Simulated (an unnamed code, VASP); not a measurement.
**One calculation of Mo2Br, two programs**

```
CELL_PARAMETERS angstrom
0.00000 4.06994 4.06994
4.06994 0.00000 4.06994
4.06994 4.06994 0.00000
ATOMIC_POSITIONS crystal
Mo 0.12500 0.62500 0.12500
Mo 0.12500 0.12500 0.62500
Mo 0.62500 0.12500 0.12500
Mo 0.12500 0.12500 0.12500
Br 0.75000 0.75000 0.75000
Br 0.50000 0.50000 0.50000
```

Change from the starting cell: species swapped into the SrPt2 type (Fd-3m, No. 227).

Alike in both runs: task relaxation of cell and atoms; functional PBE; k mesh 4 × 4 × 4; occupations gaussian, width 0.1 eV; collinear spin.

|  | VASP | unnamed code |
| --- | --- | --- |
| version | VASP 6.6.1 | unnamed code |
| potentials or method | VASP PAW PBE potentials, release 64 (Mo_sv, Br), cutoff 600 eV | scalar-relativistic, plane waves, PAW |
| valence electrons in the cell | 70 | 70 |

VASP gave:

- gap on the k mesh at the Fermi level, each at its own relaxed structure (eV): none
- net moment per atom (μB): 0.00
- relaxed volume (Å³/atom): 18.50
- relaxed cell length with the largest relative difference (Å): 5.394

Which values does the unnamed code return?

gap on the k mesh at the Fermi level, each at its own relaxed structure (eV): none; net moment per atom (μB): 0.00; relaxed volume (Å³/atom): 18.48; relaxed cell length with the largest relative difference (Å): 5.392.

A gap of «none» marks a metal or a gap that the smearing closes. The unnamed code's warnings: seeded moment not kept.

Noted on VASP's run: the volume moved by over 15 %.

Cost of the runs:

|  | VASP | unnamed code |
| --- | --- | --- |
| wall time | not given | 76 s |
| run on | 1 core | 1 thread |
| processor | Intel Xeon 8259CL | Intel Xeon at 2.5 GHz (Skylake/Cascade Lake) |
| launch command | `mpirun -np 1 vasp_std > vasp.out` | `dft run input.yaml --threads 1 --pin off --max-ram 2560MiB --backend cpu --events-out ev --progress --plain --runs-dir out` |

Each time is that of a single run on a host shared with other jobs, which can slow it. The unnamed code's time covers its whole relaxation, of 5 steps. The unnamed code was a development build.
